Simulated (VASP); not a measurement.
# Si in VASP: single point with PBE

Aim: the single point of Si with PBE.

Program: VASP 6.6.1. These are calculated values, not measurements. Logs are shortened: lines on timing, memory, paths and dates and some standing lists are left out, and cuts for length are marked.

**1. The cell of the first run**

The cell holds a slab with vacuum, 10 atoms: a = 3.868 Å, b = 3.868 Å, c = 27.421 Å, α = 90.00°, β = 90.00°, γ = 120.00°.

**2. Single point, PBE**

INCAR reads:

```
SYSTEM = Si
ALGO = Normal
DIPOL = 0.5 0.5 0.500
EDIFF = 1E-6
ENCUT = 400
GGA = PE
GGA_COMPAT = .FALSE.
IDIPOL = 3
ISIF = 2
ISMEAR = 0
LASPH = .TRUE.
LCHARG = .FALSE.
LDIPOL = .TRUE.
LREAL = .FALSE.
LWAVE = .FALSE.
NBANDS = 31
NELM = 120
NELMDL = -8
PREC = Accurate
SIGMA = 0.03
```

KPOINTS reads:

```
k-points
0
G
  9 9 1
  0 0 0
```

POSCAR reads:

```
Si
1.0
    3.8676348855     -0.0000000290      0.0000000000
   -1.9338174176      3.3494700780      0.0000000000
    0.0000000000      0.0000000000     27.4210817559
Si
10
Direct
    0.0000000000      0.0000000000      0.2609955500
    0.6666666667      0.3333333333      0.2838801342
    0.6666666667      0.3333333333      0.3709139349
    0.3333333333      0.6666666667      0.3990522210
    0.3333333333      0.6666666667      0.4856627529
    0.0000000000      0.0000000000      0.5143378880
    0.0000000000      0.0000000000      0.6009484269
    0.6666666667      0.3333333333      0.6290868214
    0.6666666667      0.3333333333      0.7161206682
    0.3333333333      0.6666666667      0.7390052691
```

Potentials or basis: VASP PAW PBE potentials, release 64 (Si).

The run is started by

```console
$ cat potpaw_PBE.64/Si/POTCAR > POTCAR
$ mpirun -np 1 vasp_std > vasp.out
```

OUTCAR:

```text
SYSTEM = Si
   EDIFF = 1E-6
   ENCUT = 400
   GGA = PE
   ISIF = 2
   ISMEAR = 0
   LASPH = .TRUE.
   LREAL = .FALSE.
   NELM = 120
   NELMDL = -8
   PREC = Accurate

 ion  position               nearest neighbor table
   1  0.000  0.000  0.261-   2 2.32   2 2.32   2 2.32
   2  0.667  0.333  0.284-   1 2.32   1 2.32   1 2.32   3 2.39
   3  0.667  0.333  0.371-   4 2.36   4 2.36   4 2.36   2 2.39
   4  0.333  0.667  0.399-   3 2.36   3 2.36   3 2.36   5 2.37
   5  0.333  0.667  0.486-   6 2.37   6 2.37   6 2.37   4 2.37
   6  0.000  0.000  0.514-   5 2.37   5 2.37   5 2.37   7 2.37
   7  0.000  0.000  0.601-   8 2.36   8 2.36   8 2.36   6 2.37
   8  0.667  0.333  0.629-   7 2.36   7 2.36   7 2.36   9 2.39
   9  0.667  0.333  0.716-  10 2.32  10 2.32  10 2.32   8 2.39
  10  0.333  0.667  0.739-   9 2.32   9 2.32   9 2.32

  LATTYP: Found a hexagonal cell.
 ALAT       =     3.8676348855
 C/A-ratio  =     7.0898837578

  Lattice vectors:

 A1 = (   3.8676348855,  -0.0000000290,   0.0000000000)
 A2 = (  -1.9338174176,   3.3494700780,   0.0000000000)
 A3 = (   0.0000000000,   0.0000000000,  27.4210817559)

Analysis of symmetry for initial positions (statically):
=====================================================================
 Subroutine PRICEL returns:
 Original cell was already a primitive cell.

 Routine SETGRP: Setting up the symmetry group for a
 hexagonal supercell.

 Subroutine GETGRP returns: Found 12 space group operations
 (whereof  6 operations were pure point group operations)
 out of a pool of 24 trial point group operations.

The static configuration has the point symmetry C_3v.
 The point group associated with its full space group is D_3d.

Analysis of symmetry for dynamics (positions and initial velocities):
=====================================================================
 Subroutine PRICEL returns:
 Original cell was already a primitive cell.

 Routine SETGRP: Setting up the symmetry group for a
 hexagonal supercell.

 Subroutine GETGRP returns: Found 12 space group operations
 (whereof  6 operations were pure point group operations)
 out of a pool of 24 trial point group operations.

The dynamic configuration has the point symmetry C_3v.
 The point group associated with its full space group is D_3d.

 Subroutine INISYM returns: Found 12 space group operations
 (whereof  6 operations are pure point group operations),
 and found     1 'primitive' translations

----------------------------------------------------------------------------------------

                                     Primitive cell

  volume of cell :     355.2272

  direct lattice vectors                    reciprocal lattice vectors
     3.867634885 -0.000000029  0.000000000     0.258555948  0.149277344  0.000000000
    -1.933817418  3.349470078  0.000000000     0.000000002  0.298554691  0.000000000
     0.000000000  0.000000000 27.421081756     0.000000000  0.000000000  0.036468291

  length of vectors
     3.867634885  3.867634886 27.421081756     0.298554691  0.298554691  0.036468291

  position of ions in fractional coordinates (direct lattice)
     0.000000000  0.000000000  0.260995550
     0.666666667  0.333333333  0.283880134
     0.666666667  0.333333333  0.370913935
     0.333333333  0.666666667  0.399052221
     0.333333333  0.666666667  0.485662753
     0.000000000  0.000000000  0.514337888
     0.000000000  0.000000000  0.600948427
     0.666666667  0.333333333  0.629086821
     0.666666667  0.333333333  0.716120668
     0.333333333  0.666666667  0.739005269

  ion indices of the primitive-cell ions
   primitive index   ion index
                 1           1
                 2           2
                 3           3
                 4           4
                 5           5
                 6           6
                 7           7
                 8           8
                 9           9
                10          10

----------------------------------------------------------------------------------------

 KPOINTS: k-points

Automatic generation of k-mesh.
 Grid dimensions read from file:
 generate k-points for:    9    9    1

 Generating k-lattice:

  Cartesian coordinates                     Fractional coordinates (reciprocal lattice)
     0.028728439  0.016586372  0.000000000     0.111111111  0.000000000  0.000000000
     0.000000000  0.033172743  0.000000000     0.000000000  0.111111111  0.000000000
     0.000000000  0.000000000  0.036468291     0.000000000  0.000000000  1.000000000

  Length of vectors
     0.033172743  0.033172743  0.036468291

  Shift w.r.t. Gamma in fractional coordinates (k-lattice)
     0.000000000  0.000000000  0.000000000

 Subroutine IBZKPT returns following result:
 ===========================================

 Found     12 irreducible k-points:

 Following reciprocal coordinates:
            Coordinates               Weight
  0.000000  0.000000  0.000000      1.000000
  0.111111  0.000000  0.000000      6.000000
  0.222222 -0.000000  0.000000      6.000000
  0.333333  0.000000  0.000000      6.000000
  0.444444 -0.000000  0.000000      6.000000
  0.111111  0.111111  0.000000      6.000000
  0.222222  0.111111  0.000000     12.000000
  0.333333  0.111111  0.000000     12.000000
  0.444444  0.111111  0.000000      6.000000
  0.222222  0.222222  0.000000      6.000000
  0.333333  0.222222  0.000000     12.000000
  0.333333  0.333333  0.000000      2.000000
   k-points           NKPTS =     12   k-points in BZ     NKDIM =     12   number of bands    NBANDS=     31
   number of dos      NEDOS =    301   number of ions     NIONS =     10
   total plane-waves  NPLWV = 141120
   dimension x,y,z NGX =    28 NGY =   28 NGZ =  180
   dimension x,y,z NGXF=    56 NGYF=   56 NGZF=  360
   ions per type =              10
   NGX,Y,Z   is equivalent  to a cutoff of  12.04, 12.04, 10.91 a.u.
   NGXF,Y,Z  is equivalent  to a cutoff of  24.07, 24.07, 21.83 a.u.
 SYSTEM =  Si
   PREC   = accura    normal or accurate (medium, high low for compatibility)
   ISTART =      0    job   : 0-new  1-cont  2-samecut
   ICHARG =      2    charge: 1-file 2-atom 10-const
   ISPIN  =      1    spin polarized calculation?
   LNONCOLLINEAR =      F non collinear calculations
   LSORBIT =      F    spin-orbit coupling
   LASPH  =      T    aspherical Exc in radial PAW
   ENCUT  =  400.0 eV  29.40 Ry    5.42 a.u.   6.31  6.31 44.72*2*pi/ulx,y,z
   NELM   =    120;   NELMIN=  2; NELMDL= -8     # of ELM steps
   EDIFF  = 0.1E-05   stopping-criterion for ELM
   LREAL  =      F    real-space projection
   EDIFFG = 0.1E-04   stopping-criterion for IOM
   NSW    =      0    number of steps for IOM
   IBRION =     -1    ionic relax: 0-MD 1-quasi-New 2-CG
   NFREE  =      0    steps in history (QN), initial steepest desc. (CG)
   ISIF   =      2    stress and relaxation
   ISYM   =      2    0-nonsym 1-usesym 2-fastsym
   POTIM  = 0.5000    time-step for ionic-motion
   TEBEG  =    0.0;   TEEND  =   0.0 temperature during run
   PSTRESS=    0.0 pullay stress
   NELECT =      40.0000    total number of electrons
   NUPDOWN=      -1.0000    fix difference up-down
   EMIN   =  10.00;   EMAX   =-10.00  energy-range for DOS
   EFERMI =   0.00;   METHOD = LEGACY
   ISMEAR =     0;   SIGMA  =   0.03  broadening in eV -4-tet -1-fermi 0-gaus
   EFERMI_NEDOS =   21; number of points for ismear=-14 and -15
   IALGO  =     38    algorithm
   IMIX   =      4    mixing-type and parameters
     AMIX     =   0.40;   BMIX     =  1.00
     AMIX_MAG =   1.60;   BMIX_MAG =  1.00
  volume/ion in A,a.u.               =      35.52       239.72
  Fermi-wavevector in a.u.,A,eV,Ry     =   0.790544  1.493912  8.503097  0.624960
  Thomas-Fermi vector in A             =   1.895907
   LORBIT       =      0    0 simple, 1 ext, 2 COOP (PROOUT), +10 PAW based schemes
   GGA     = PE    functional components
   LHFCALC =     F    Hartree Fock is set to
   AEXX    =    0.0000 exact exchange contribution
   IVDW    =     0    specifies the selected vdW correction
   LEPSILON=     F    determine dielectric tensor
   LRPA    =     F    only Hartree local field effects (RPA)
 non-spin polarized calculation
 Gauss-broadening in eV      SIGMA  =   0.03
  energy-cutoff  :      400.00
  volume of cell :      355.23
 maximum number of plane-waves:      6485
 NGX is ok and might be reduce to    28

 dipolmoment           0.000000      0.000000     -0.000000 electrons x Angstroem

 number of electron      40.0000000 magnetization

 dipolmoment           0.000000      0.000000      0.000050 electrons x Angstroem

 Free energy of the ion-electron system (eV)
  ---------------------------------------------------
  ext. energy  EPLUGINS =         0.00000000
  ---------------------------------------------------
  free energy    TOTEN  =       -51.69467063 eV

  energy without entropy =      -51.69037474  energy(sigma->0) =      -51.69252269

 E-fermi :   1.3697     XC(G=0):  -5.8580

 val. band max:        1.3391840162   @ k =   0.2222   0.2222   0.0000
 cond. band min:       1.3775453972   @ k =   0.3333   0.1111   0.0000
 fundamental gap:      0.0383613811
 Fermi energy:         1.3696788611

 k-point     1 :       0.0000    0.0000    0.0000
  band No.  band energies     occupation
      1     -10.5992      2.00000
      2     -10.2851      2.00000
      3      -9.7840      2.00000
      4      -9.1228      2.00000
      5      -8.5830      2.00000
      6      -5.1660      2.00000
[... 23 lines left out ...]
     30       4.4015      0.00000
     31       4.5141      0.00000

 k-point     2 :       0.1111    0.0000    0.0000
  band No.  band energies     occupation
      1     -10.4581      2.00000
      2     -10.1445      2.00000
      3      -9.6442      2.00000
      4      -8.9831      2.00000
      5      -8.4419      2.00000
      6      -5.1049      2.00000
[... 23 lines left out ...]
     30       4.7054      0.00000
     31       4.7088      0.00000

 k-point     3 :       0.2222   -0.0000    0.0000
  band No.  band energies     occupation
      1     -10.0415      2.00000
      2      -9.7299      2.00000
      3      -9.2331      2.00000
      4      -8.5736      2.00000
      5      -8.0272      2.00000
      6      -5.0501      2.00000
[... 23 lines left out ...]
     30       5.5546      0.00000
     31       5.7778      0.00000

 k-point     4 :       0.3333    0.0000    0.0000
  band No.  band energies     occupation
      1      -9.3773      2.00000
      2      -9.0743      2.00000
      3      -8.5926      2.00000
      4      -7.9455      2.00000
      5      -7.3874      2.00000
      6      -5.4801      2.00000
[... 23 lines left out ...]
     30       5.0010      0.00000
     31       6.0063      0.00000

 k-point     5 :       0.4444   -0.0000    0.0000
  band No.  band energies     occupation
      1      -8.5848      2.00000
      2      -8.3369      2.00000
      3      -7.9550      2.00000
      4      -7.4264      2.00000
      5      -6.8449      2.00000
      6      -6.0487      2.00000
[... 23 lines left out ...]
     30       4.9454      0.00000
     31       5.5687      0.00000
[... 134 lines left out ...]
     30       4.7387      0.00000
     31       5.5222      0.00000

 k-point    10 :       0.2222    0.2222    0.0000
  band No.  band energies     occupation
      1      -8.9890      2.00000
      2      -8.6936      2.00000
      3      -8.2248      2.00000
      4      -7.5877      2.00000
      5      -7.0031      2.00000
      6      -5.7466      2.00000
[... 23 lines left out ...]
     30       5.5109      0.00000
     31       5.7789      0.00000

 k-point    11 :       0.3333    0.2222    0.0000
  band No.  band energies     occupation
      1      -8.2020      2.00000
      2      -7.9716      2.00000
      3      -7.6272      2.00000
      4      -7.1795      2.00000
      5      -6.4377      2.00000
      6      -6.2025      2.00000
[... 23 lines left out ...]
     30       5.5760      0.00000
     31       5.9199      0.00000

 k-point    12 :       0.3333    0.3333    0.0000
  band No.  band energies     occupation
      1      -7.4937      2.00000
      2      -7.4934      2.00000
      3      -7.4877      2.00000
      4      -7.4828      2.00000
      5      -6.2048      2.00000
      6      -6.2042      2.00000
[... 23 lines left out ...]
     30       6.5586      0.00000
     31       6.9538      0.00000

------------------------ aborting loop because EDIFF is reached ----------------------------------------

 vacuum level on the upper side and lower side of the slab       (xc-potential included)        -0.158        -0.158

  FORCE on cell =-STRESS in cart. coord.  units (eV):
  Direction    XX          YY          ZZ          XY          YZ          ZX
  --------------------------------------------------------------------------------------
  -------------------------------------------------------------------------------------
  Total        1.0749640      1.0749640     -0.0223837      0.0000000      0.0000000      0.0000000
  in kB        4.8483991      4.8483991     -0.1009568      0.0000000      0.0000000      0.0000000
  external PRESSURE =       3.1986138 kB  Pullay stress =       0.0000000 kB

 VOLUME and BASIS-vectors are now :
 -----------------------------------------------------------------------------
  energy-cutoff  :      400.00
  volume of cell :      355.23
      direct lattice vectors                 reciprocal lattice vectors
     3.867634885 -0.000000029  0.000000000     0.258555948  0.149277344  0.000000000
    -1.933817418  3.349470078  0.000000000     0.000000002  0.298554691  0.000000000
     0.000000000  0.000000000 27.421081756     0.000000000  0.000000000  0.036468291

 POSITION                                       TOTAL-FORCE (eV/Angst)
 -----------------------------------------------------------------------------------
      0.00000      0.00000      7.15678        -0.000000      0.000000      0.002530
      1.93382      1.11649      7.78430        -0.000000      0.000000     -0.002266
      1.93382      1.11649     10.17086         0.000000     -0.000000     -0.009441
      0.00000      2.23298     10.94244         0.000000     -0.000000      0.008991
      0.00000      2.23298     13.31740         0.000000     -0.000000      0.000258
      0.00000      0.00000     14.10370         0.000000      0.000000     -0.000258
      0.00000      0.00000     16.47866        -0.000000      0.000000     -0.008991
      1.93382      1.11649     17.25024        -0.000000      0.000000      0.009441
      1.93382      1.11649     19.63680         0.000000     -0.000000      0.002266
      0.00000      2.23298     20.26432         0.000000     -0.000000     -0.002530
 -----------------------------------------------------------------------------------
    total drift:                               -0.000000      0.000000      0.002397

  FREE ENERGIE OF THE ION-ELECTRON SYSTEM (eV)
  ---------------------------------------------------
  free  energy   TOTEN  =       -51.6946706345 eV

  energy  without entropy=      -51.6903747450  energy(sigma->0) =      -51.69252269

 vacuum level on the upper side and lower side of the slab         5.860         5.860
```

Wall time 3.4 min (1 thread of Intel Xeon 8481C, shared host); peak memory 0.38 GiB.

What came out:

| Quantity | Value |
| --- | --- |
| Free energy | -51.6947 eV |
| Largest force | 0.009 eV/Å |
| Band gap on the k mesh | zero (bands 20 and 21 overlap by 0.45 eV) |

Forces in eV/Å, atoms in the order of the input:
```
Si   0.000  0.000  0.003
Si   0.000  0.000 -0.002
Si   0.000  0.000 -0.009
Si   0.000  0.000  0.009
Si   0.000  0.000  0.000
Si   0.000  0.000  0.000
Si   0.000  0.000 -0.009
Si   0.000  0.000  0.009
Si   0.000  0.000  0.002
Si   0.000  0.000 -0.003
```

The gap in the log of VASP goes by the Fermi energy; the results here count the filled bands.